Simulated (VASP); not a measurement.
Write the native input for VASP 6.6.1 that does the following.

| Property | Result |
| --- | --- |
| Task | single point |
| Functional | PBE |
| Potentials or basis | VASP PAW PBE potentials, release 64 (Mg) |
| Cutoff | 520 eV |
| k mesh | 6 × 6 × 4 |
| Occupations | gaussian, width 0.1 eV |
| Spin | no spin polarisation |
| Dipole correction | no |
| Further INCAR settings | ALGO = Fast; EDIFF = 1e-06; NBANDS = 12 |

The structure of Mg lies in POSCAR:

```
Mg
1.0
    5.4242826732      0.0000000000      0.0000000000
   -2.7121413366      4.6975665923      0.0000000000
    0.0000000000      0.0000000000      4.7267429251
Mg
4
Direct
    0.6467583833      0.0000000000      0.0000000000
    0.3532416167      0.3532416167      0.0000000000
    0.0000000000      0.6467583833      0.0000000000
    0.0000000000      0.0000000000      0.5000000000
```

One way to write it, as run:

INCAR

```
  PREC = Accurate
  ENCUT = 520
  EDIFF = 1E-6
  ISMEAR = 0
  SIGMA = 0.1
  LREAL = F
  LASPH = T
  NELM = 60
  ALGO = Fast
  ISIF = 2
  LWAVE = F
  LCHARG = T
  GGA = PE
  LELF = T
  LVHAR = T
  NBANDS = 12
```

KPOINTS

```
Automatic mesh
0
Gamma
  6 6 4
```

Potentials or basis: VASP PAW PBE potentials, release 64 (Mg).

The run is started by

```sh
$ cat potpaw_PBE.64/Mg/POTCAR > POTCAR
$ mpirun -np 1 vasp_std > vasp.out
```

Results of the run:

| Property | Result |
| --- | --- |
| Pressure | -0.1 GPa |
| Largest force | 0.032 eV/Å |
| Band gap on the k mesh | zero (band 4 reaches 2.75 eV, above the bottom of band 5 at 0.53 eV) |

Wall time 31 s on 1 thread of Intel Xeon 6975P-C, with other jobs on the host, peak memory 0.23 GiB.
